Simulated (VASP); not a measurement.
Input of a VASP 6.6.1 run:

Contents of INCAR:

```
PREC     = Accurate       # precision mode
ENCUT    = 520            # plane-wave cutoff, eV
EDIFF    = 1E-7           # SCF threshold, eV
ISMEAR   = -1             # smearing method
SIGMA    = 0.02           # smearing width, eV
LREAL    = F              # projectors in reciprocal space
LASPH    = T              # aspherical terms in the spheres
NELM     = 60             # most SCF steps
ALGO     = Normal         # electronic algorithm
ISIF     = 2              # what is computed and relaxed
LWAVE    = F              # write WAVECAR
LCHARG   = T              # write CHGCAR
GGA      = PE             # functional
LELF     = T              # ELF
LVHAR    = T            
NBANDS   = 46             # bands
```

Contents of KPOINTS:

```
Automatic mesh
0
Gamma
  9 6 6
```

POSCAR

```
ZnO
1.0
   -1.6395523398      2.8397879543      0.0000000000
    0.0000000000      0.0000000000      5.2939910384
    4.9186570196      2.8397879543      0.0000000000
Zn O
4 4
Direct
    0.5000000000      0.9984846040      0.1666666670
    0.0000000000      0.9984846040      0.6666666670
    0.0000000000      0.4984846040      0.3333333330
    0.5000000000      0.4984846040      0.8333333330
    0.5000000000      0.3775153960      0.1666666670
    0.0000000000      0.3775153960      0.6666666670
    0.0000000000      0.8775153960      0.3333333330
    0.5000000000      0.8775153960      0.8333333330
```

Potentials or basis: VASP PAW PBE potentials, release 64 (Zn, O).

Command:

```sh
$ cat potpaw_PBE.64/Zn/POTCAR potpaw_PBE.64/O/POTCAR > POTCAR
$ mpirun -np 1 vasp_std > vasp.out
```

What does it give for the band gap on the k mesh?

0.73 eV.

Predict the pressure.

0.9 GPa.

Caveat: semilocal functionals underestimate gaps, and a narrow one can read as zero.

Run time: the PBE single point behind this (8 atoms in its input) took 4.4 min (wall time) on one MPI rank of virtual AMD Turin. The host was shared with other jobs, which can slow a run.
